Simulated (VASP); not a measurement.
Here is a VASP 6.6.1 calculation.

File INCAR:

```
PREC = Accurate
ENCUT = 500
EDIFF = 1E-6
ISMEAR = 0
SIGMA = 0.1
LREAL = F
LASPH = T
NELM = 120
ALGO = Normal
ISIF = 2
LWAVE = F
LCHARG = T
GGA = PE
LELF = T
LVHAR = T
NBANDS = 14
GGA_COMPAT = F
```

KPOINTS

```
Automatic mesh
0
Gamma
  6 6 4
```

The input POSCAR:

```
P
1.0
    3.3773993165      0.0000000000      0.0000000000
   -1.6886996582      2.9249136068      0.0000000000
    0.0000000000      0.0000000000      5.1891306937
P
3
Direct
    0.6666666667      0.3333333333      0.7087278769
    0.6666666667      0.3333333333      0.2912721231
    0.0000000000      0.0000000000      0.0000000000
```

Potentials or basis: VASP PAW PBE potentials, release 64 (P).

The run is started by

```console
$ cat potpaw_PBE.64/P/POTCAR > POTCAR
$ mpirun -np 1 vasp_std > vasp.out
```

(1) Estimate the band gap on the k mesh.

(2) Predict the pressure.

Results:

(1) zero (an odd number of electrons rules out a gap without spin polarisation).

(2) -0.1 GPa.

Caveat: an odd number of electrons without spin polarisation forces a metal; a magnetic or distorted state may lie lower.

Timing: the PBE single point behind this (3 atoms in its input) needed 8.9 s of wall time on one MPI rank of Intel Xeon (Emerald Rapids). The host was shared, so the time is rough.
